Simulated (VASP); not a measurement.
# Ti4N in VASP: further runs

The runs below take Ti4N through single point, with PBE.

Program: VASP 6.6.1. These are calculated values, not measurements. Logs are shortened: lines on timing, memory, paths and dates and some standing lists are left out, and cuts for length are marked.

## Step 1: The cell of the first run

The cell holds a slab with vacuum, 5 atoms: a = 2.938 Å, b = 2.938 Å, c = 23.904 Å, α = 90.00°, β = 90.00°, γ = 120.00°.

## Step 2: Single point, PBE, collinear spin, ferromagnetic start

Contents of INCAR:

```
SYSTEM = Ti4N
ALGO = Normal
DIPOL = 0.5 0.5 0.351
EDIFF = 1E-6
ENCUT = 520
GGA = PE
GGA_COMPAT = .FALSE.
IDIPOL = 3
ISIF = 2
ISMEAR = 0
ISPIN = 2
LASPH = .TRUE.
LCHARG = .FALSE.
LDIPOL = .TRUE.
LMAXMIX = 4
LORBIT = 11
LREAL = .FALSE.
LWAVE = .FALSE.
MAGMOM = 0 0 0 0 3
NBANDS = 38
NELM = 200
NELMDL = -8
PREC = Accurate
SIGMA = 0.1
```

Contents of KPOINTS:

```
k-points
0
G
  9 9 1
  0 0 0
```

Contents of POSCAR:

```
Ti4N
1.0
    2.9381632083      0.0000000000      0.0000000000
   -1.4690816042      2.5445239789      0.0000000000
    0.0000000000      0.0000000000     23.9042081460
Ti N
4 1
Direct
    0.6666666667      0.3333333333      0.1673345536
    0.3333333333      0.6666666667      0.2646074980
    0.6666666667      0.3333333333      0.3656904065
    0.3333333333      0.6666666667      0.4561627007
    1.0000000000      0.0000000000      0.5034347121
```

Potentials or basis: VASP PAW PBE potentials, release 64 (Ti_sv, N).

Started as:

```bash
cat potpaw_PBE.64/Ti_sv/POTCAR potpaw_PBE.64/N/POTCAR > POTCAR
mpirun -np 1 vasp_std > vasp.out
```

OUTCAR:

```text
SYSTEM = Ti4N
   EDIFF = 1E-6
   ENCUT = 520
   GGA = PE
   ISIF = 2
   ISMEAR = 0
   ISPIN = 2
   LASPH = .TRUE.
   LORBIT = 11
   LREAL = .FALSE.
   NELM = 200
   NELMDL = -8
   PREC = Accurate

 ion  position               nearest neighbor table
   1  0.667  0.333  0.167-   2 2.88   2 2.88   2 2.88
   2  0.333  0.667  0.265-   1 2.88   1 2.88   1 2.88
   3  0.667  0.333  0.366-   4 2.75   4 2.75   4 2.75
   4  0.333  0.667  0.456-   5 2.04   5 2.04   5 2.04   3 2.75   3 2.75   3 2.75
   5  0.000  0.000  0.503-   4 2.04   4 2.04   4 2.04

  LATTYP: Found a hexagonal cell.
 ALAT       =     2.9381632083
 C/A-ratio  =     8.1357659365

  Lattice vectors:

 A1 = (   2.9381632083,   0.0000000000,   0.0000000000)
 A2 = (  -1.4690816042,   2.5445239789,   0.0000000000)
 A3 = (   0.0000000000,   0.0000000000,  23.9042081460)

Analysis of symmetry for initial positions (statically):
=====================================================================
 Subroutine PRICEL returns:
 Original cell was already a primitive cell.

 Routine SETGRP: Setting up the symmetry group for a
 hexagonal supercell.

 Subroutine GETGRP returns: Found  6 space group operations
 (whereof  6 operations were pure point group operations)
 out of a pool of 24 trial point group operations.

The static configuration has the point symmetry C_3v.

Analysis of symmetry for dynamics (positions and initial velocities):
=====================================================================
 Subroutine PRICEL returns:
 Original cell was already a primitive cell.

 Routine SETGRP: Setting up the symmetry group for a
 hexagonal supercell.

 Subroutine GETGRP returns: Found  6 space group operations
 (whereof  6 operations were pure point group operations)
 out of a pool of 24 trial point group operations.

The dynamic configuration has the point symmetry C_3v.

Analysis of structural, dynamic, and magnetic symmetry:
=====================================================================
 Subroutine PRICEL returns:
 Original cell was already a primitive cell.

 Routine SETGRP: Setting up the symmetry group for a
 hexagonal supercell.

 Subroutine GETGRP returns: Found  6 space group operations
 (whereof  6 operations were pure point group operations)
 out of a pool of 24 trial point group operations.

The overall configuration has the point symmetry C_3v.

 Subroutine INISYM returns: Found  6 space group operations
 (whereof  6 operations are pure point group operations),
 and found     1 'primitive' translations

----------------------------------------------------------------------------------------

                                     Primitive cell

  volume of cell :     178.7133

  direct lattice vectors                    reciprocal lattice vectors
     2.938163208  0.000000000  0.000000000     0.340348690  0.196500408  0.000000000
    -1.469081604  2.544523979  0.000000000     0.000000000  0.393000816  0.000000000
     0.000000000  0.000000000 23.904208146     0.000000000  0.000000000  0.041833638

  length of vectors
     2.938163208  2.938163208 23.904208146     0.393000816  0.393000816  0.041833638

  position of ions in fractional coordinates (direct lattice)
     0.666666667  0.333333333  0.167334554
     0.333333333  0.666666667  0.264607498
     0.666666667  0.333333333  0.365690407
     0.333333333  0.666666667  0.456162701
     0.000000000  0.000000000  0.503434712

  ion indices of the primitive-cell ions
   primitive index   ion index
                 1           1
                 2           2
                 3           3
                 4           4
                 5           5

----------------------------------------------------------------------------------------

 KPOINTS: k-points

Automatic generation of k-mesh.
 Grid dimensions read from file:
[... 31 lines left out ...]
  0.222222  0.222222  0.000000      6.000000
  0.333333  0.222222  0.000000     12.000000
  0.333333  0.333333  0.000000      2.000000
   k-points           NKPTS =     12   k-points in BZ     NKDIM =     12   number of bands    NBANDS=     38
   number of dos      NEDOS =    301   number of ions     NIONS =      5
   total plane-waves  NPLWV = 103680
   dimension x,y,z NGX =    24 NGY =   24 NGZ =  180
   dimension x,y,z NGXF=    48 NGYF=   48 NGZF=  360
   ions per type =               4   1
   NGX,Y,Z   is equivalent  to a cutoff of  13.58, 13.58, 12.52 a.u.
   NGXF,Y,Z  is equivalent  to a cutoff of  27.16, 27.16, 25.04 a.u.
 SYSTEM =  Ti4N
   PREC   = accura    normal or accurate (medium, high low for compatibility)
   ISTART =      0    job   : 0-new  1-cont  2-samecut
   ICHARG =      2    charge: 1-file 2-atom 10-const
   ISPIN  =      2    spin polarized calculation?
   LNONCOLLINEAR =      F non collinear calculations
   LSORBIT =      F    spin-orbit coupling
   LASPH  =      T    aspherical Exc in radial PAW
   ENCUT  =  520.0 eV  38.22 Ry    6.18 a.u.   5.46  5.46 44.45*2*pi/ulx,y,z
   NELM   =    200;   NELMIN=  2; NELMDL= -8     # of ELM steps
   EDIFF  = 0.1E-05   stopping-criterion for ELM
   LREAL  =      F    real-space projection
   EDIFFG = 0.1E-04   stopping-criterion for IOM
   NSW    =      0    number of steps for IOM
   IBRION =     -1    ionic relax: 0-MD 1-quasi-New 2-CG
   NFREE  =      0    steps in history (QN), initial steepest desc. (CG)
   ISIF   =      2    stress and relaxation
   ISYM   =      2    0-nonsym 1-usesym 2-fastsym
   POTIM  = 0.5000    time-step for ionic-motion
   TEBEG  =    0.0;   TEEND  =   0.0 temperature during run
   PSTRESS=    0.0 pullay stress
   NELECT =      53.0000    total number of electrons
   NUPDOWN=      -1.0000    fix difference up-down
   EMIN   =  10.00;   EMAX   =-10.00  energy-range for DOS
   EFERMI =   0.00;   METHOD = LEGACY
   ISMEAR =     0;   SIGMA  =   0.10  broadening in eV -4-tet -1-fermi 0-gaus
   EFERMI_NEDOS =   21; number of points for ismear=-14 and -15
   IALGO  =     38    algorithm
   IMIX   =      4    mixing-type and parameters
     AMIX     =   0.40;   BMIX     =  1.00
     AMIX_MAG =   1.60;   BMIX_MAG =  1.00
  volume/ion in A,a.u.               =      35.74       241.20
  Fermi-wavevector in a.u.,A,eV,Ry     =   1.091728  2.063067 16.216381  1.191870
  Thomas-Fermi vector in A             =   2.227979
   LORBIT       =     11    0 simple, 1 ext, 2 COOP (PROOUT), +10 PAW based schemes
   GGA     = PE    functional components
   LHFCALC =     F    Hartree Fock is set to
   AEXX    =    0.0000 exact exchange contribution
   IVDW    =     0    specifies the selected vdW correction
   LEPSILON=     F    determine dielectric tensor
   LRPA    =     F    only Hartree local field effects (RPA)
 spin polarized calculation
 Gauss-broadening in eV      SIGMA  =   0.10
  energy-cutoff  :      520.00
  volume of cell :      178.71
 maximum number of plane-waves:      4913
 NGX is ok and might be reduce to    24
   NGX = 11   NGY = 11   NGZ = 89

 dipolmoment           0.000000      0.000000     -0.115996 electrons x Angstroem

 number of electron      52.9999994 magnetization       0.0973942

 number of electron      52.9999994 magnetization      -1.0065493

 dipolmoment           0.000000      0.000000      0.137867 electrons x Angstroem

 Free energy of the ion-electron system (eV)
  ---------------------------------------------------
  ext. energy  EPLUGINS =         0.00000000
  ---------------------------------------------------
  free energy    TOTEN  =       -38.82422242 eV

  energy without entropy =      -38.79981248  energy(sigma->0) =      -38.81201745

 E-fermi :  -0.0874     XC(G=0):  -5.5576

 val. band max:       -0.1127297192   @ k =   0.4444   0.0000   0.0000
 cond. band min:      -0.0660212499   @ k =   0.1111   0.1111   0.0000
 fundamental gap:      0.0467084693
 Fermi energy:        -0.0874323646

 spin component 1

 k-point     1 :       0.0000    0.0000    0.0000
  band No.  band energies     occupation
      1     -56.9009      1.00000
      2     -56.7036      1.00000
      3     -56.6895      1.00000
      4     -56.3183      1.00000
      5     -33.3521      1.00000
      6     -33.1216      1.00000
[... 481 lines left out ...]
     37       3.1192      0.00000
     38       3.3944      0.00000
 Fermi energy:        -0.0874323646

 spin component 2

 k-point     1 :       0.0000    0.0000    0.0000
  band No.  band energies     occupation
      1     -57.2821      1.00000
      2     -56.8103      1.00000
      3     -56.7337      1.00000
      4     -56.3185      1.00000
      5     -33.6671      1.00000
      6     -33.2639      1.00000
[... 481 lines left out ...]
     37       3.0710      0.00000
     38       3.3959      0.00000

------------------------ aborting loop because EDIFF is reached ----------------------------------------

 vacuum level on the upper side and lower side of the slab       (xc-potential included)         1.633        -1.629

  FORCE on cell =-STRESS in cart. coord.  units (eV):
  Direction    XX          YY          ZZ          XY          YZ          ZX
  --------------------------------------------------------------------------------------
  -------------------------------------------------------------------------------------
  Total        0.1121116      0.1121116     -3.2709657     -0.0000000      0.0000000      0.0000000
  in kB        1.0050881      1.0050881    -29.3244412     -0.0000000      0.0000000      0.0000000
  external PRESSURE =      -9.1047550 kB  Pullay stress =       0.0000000 kB

 VOLUME and BASIS-vectors are now :
 -----------------------------------------------------------------------------
  energy-cutoff  :      520.00
  volume of cell :      178.71
      direct lattice vectors                 reciprocal lattice vectors
     2.938163208  0.000000000  0.000000000     0.340348690  0.196500408  0.000000000
    -1.469081604  2.544523979  0.000000000     0.000000000  0.393000816  0.000000000
     0.000000000  0.000000000 23.904208146     0.000000000  0.000000000  0.041833638

 POSITION                                       TOTAL-FORCE (eV/Angst)
 -----------------------------------------------------------------------------------
      1.46908      0.84817      4.00000        -0.000000     -0.000000      0.516763
     -0.00000      1.69635      6.32523         0.000000      0.000000     -0.335128
      1.46908      0.84817      8.74154        -0.000000      0.000000     -1.514329
     -0.00000      1.69635     10.90421         0.000000     -0.000000      5.303947
      0.00000      0.00000     12.03421         0.000000     -0.000000     -3.971252
 -----------------------------------------------------------------------------------
    total drift:                               -0.000000      0.000000      0.000275

  FREE ENERGIE OF THE ION-ELECTRON SYSTEM (eV)
  ---------------------------------------------------
  free  energy   TOTEN  =       -38.8242224216 eV

  energy  without entropy=      -38.7998124798  energy(sigma->0) =      -38.81201745

 vacuum level on the upper side and lower side of the slab         7.482         4.145

 total charge

# of ion       s       p       d       tot
------------------------------------------
    1        2.246   6.073   1.874  10.193
    2        2.243   6.116   1.867  10.225
    3        2.255   6.120   1.919  10.295
    4        2.243   6.189   2.002  10.434
    5        1.315   2.246   0.000   3.561
--------------------------------------------------
tot         10.301  26.744   7.663  44.708

 magnetization (x)

# of ion       s       p       d       tot
------------------------------------------
    1       -0.012  -0.050  -0.581  -0.642
    2        0.002   0.001   0.093   0.096
    3       -0.001  -0.001  -0.040  -0.042
    4        0.000  -0.000   0.001   0.001
    5       -0.000  -0.003   0.000  -0.003
--------------------------------------------------
tot         -0.011  -0.053  -0.527  -0.591
```

It took 11 min on 1 thread of Oxide Virtual Turin-like, shared host; peak memory 0.42 GiB.

Results:

```
Free energy                                           : -38.8242 eV
Largest force                                         : 5.304 eV/Å
Band gap on the k mesh                                : zero (filled and empty bands overlap)
Net moment                                            : -1.01 μB per cell
Site moments                                          : Ti -0.64, +0.10, -0.04, +0.00; N -0.00 μB
Valence electrons inside the program's atomic spheres : Ti 10.19, 10.22, 10.29, 10.43; N 3.56
```

Forces in eV/Å, atoms in the order of the input:
```
Ti   0.000  0.000  0.517
Ti   0.000  0.000 -0.335
Ti   0.000  0.000 -1.514
Ti   0.000  0.000  5.304
N    0.000  0.000 -3.971
```

## Step 3: Single point, PBE, collinear spin, ferromagnetic start

INCAR, as its differences from that of step 2:

```diff
@@ -2,3 +2,3 @@
 ALGO = Normal
-DIPOL = 0.5 0.5 0.351
+DIPOL = 0.5 0.5 0.357
 EDIFF = 1E-6
```

KPOINTS is that of step 2.

POSCAR, as its differences from that of step 2:

```diff
@@ -12,2 +12,2 @@
     0.3333333333      0.6666666667      0.4561627007
-    1.0000000000      0.0000000000      0.5034347121
+    1.0000000000      0.0000000000      0.5314632498
```

Potentials or basis: VASP PAW PBE potentials, release 64 (Ti_sv, N).

Started as:

```bash
cat potpaw_PBE.64/Ti_sv/POTCAR potpaw_PBE.64/N/POTCAR > POTCAR
mpirun -np 1 vasp_std > vasp.out
```

Wall time 11 min (1 thread of Oxide Virtual Turin-like, shared host); peak memory 0.42 GiB.

Results (log left out):

| Quantity | Value |
| --- | --- |
| Free energy | -35.7092 eV |
| Largest force | 4.153 eV/Å |
| Net moment | 0.68 μB per cell |
| Site moments | Ti -0.65, +0.13, +0.02, +0.09; N +0.99 μB |
| Valence electrons inside the program's atomic spheres | Ti 10.19, 10.22, 10.28, 10.17; N 3.34 |

Forces on the atoms (eV/Å):
```
Ti   0.000  0.000  0.568
Ti   0.000  0.000 -0.566
Ti   0.000  0.000 -0.521
Ti   0.000  0.000  4.153
N    0.000  0.000 -3.634
```

Levels at points of the mesh, in eV from the Fermi level:
Spin up:
```tsv
k point	band 24	band 25	band 26	band 27	band 28	band 29	band 30	band 31
(0.00, 0.00, 0.00)	-0.26	0.03	0.52	0.66	0.72	0.72	0.84	0.84
```
Spin down:
```
           k point  band 23  band 24  band 25  band 26  band 27  band 28  band 29  band 30
(0.00, 0.00, 0.00)     0.03     0.33     0.44     0.55     0.55     0.66     0.66     0.78
```

## Step 4: Single point, PBE, collinear spin, ferromagnetic start

Contents of INCAR:

```
SYSTEM = Ti4N
PREC = Accurate
ENCUT = 520
EDIFF = 1E-6
ISMEAR = 0
SIGMA = 0.1
LREAL = .False.
LASPH = .True.
NELM = 200
ALGO = Normal
ISIF = 2
LWAVE = .False.
LCHARG = .True.
ISPIN = 2
MAGMOM = 0 0 0 0 3
LORBIT = 11
LMAXMIX = 4
LDIPOL = .True.
IDIPOL = 3
DIPOL = 0.5 0.5 0.363
GGA = PE
LELF = .True.
LVHAR = .True.
LVACPOTAV = .True.
NBANDS = 38
GGA_COMPAT = .False.
NELMDL = -8
```

Contents of KPOINTS:

```
Automatic mesh
0
Gamma
  9 9 1
  0 0 0
```

POSCAR, as its differences from that of step 3:

```diff
@@ -12,2 +12,2 @@
     0.3333333333      0.6666666667      0.4561627007
-    1.0000000000      0.0000000000      0.5314632498
+    1.0000000000      0.0000000000      0.5594917876
```

Started as:

```bash
cat potpaw_PBE.64/Ti_sv/POTCAR potpaw_PBE.64/N/POTCAR > POTCAR
mpirun -np 1 vasp_std > vasp.out
```

Wall time 11 min (1 thread of Oxide Virtual Turin-like, shared host); peak memory 0.42 GiB.

The run converged. Its results:

- Free energy: -33.7649 eV
- Largest force: 2.216 eV/Å
- Net moment: 0.85 μB per cell
- Site moments: Ti -0.59, +0.05, +0.03, -0.37; N +1.52 μB
- Valence electrons inside the program's atomic spheres: Ti 10.19, 10.22, 10.27, 10.18; N 3.29

Forces on the atoms (eV/Å):
```
Ti   0.000  0.000  0.546
Ti   0.000  0.000 -0.552
Ti   0.000  0.000 -0.219
Ti   0.000  0.000  2.216
N    0.000  0.000 -1.992
```

Levels at points of the mesh, in eV from the Fermi level:
Spin up:
| k point | band 24 | band 25 | band 26 | band 27 | band 28 | band 29 | band 30 | band 31 |
| --- | --- | --- | --- | --- | --- | --- | --- | --- |
| (0.00, 0.00, 0.00) | -0.09 | 0.02 | 0.50 | 0.62 | 0.70 | 0.70 | 0.78 | 0.78 |
Spin down:
```csv
k point,band 22,band 23,band 24,band 25,band 26,band 27,band 28,band 29,band 30,band 31
"(0.00, 0.00, 0.00)",-0.50,-0.38,0.24,0.40,0.51,0.51,0.61,0.61,0.72,0.72
```

## Step 5: Overview

```csv
cell,gap on the mesh (eV),moment (μB),largest force (eV/Å)
"as given, atomic positions A",none,1.01,5.30
"as given, atomic positions B",none,0.68,4.15
"as given, atomic positions C",none,0.85,2.22
```

Alike in all rows: task single point; level PBE; potentials or basis VASP PAW PBE potentials, release 64 (Ti_sv, N); spin collinear, ferromagnetic start; k mesh 9 × 9 × 1; cutoff (eV) 520; smearing gaussian 0.1 eV.

Absolute energies hang on the potentials; compare differences alone.

The gap in the log of VASP goes by the Fermi energy; the results here count the filled bands.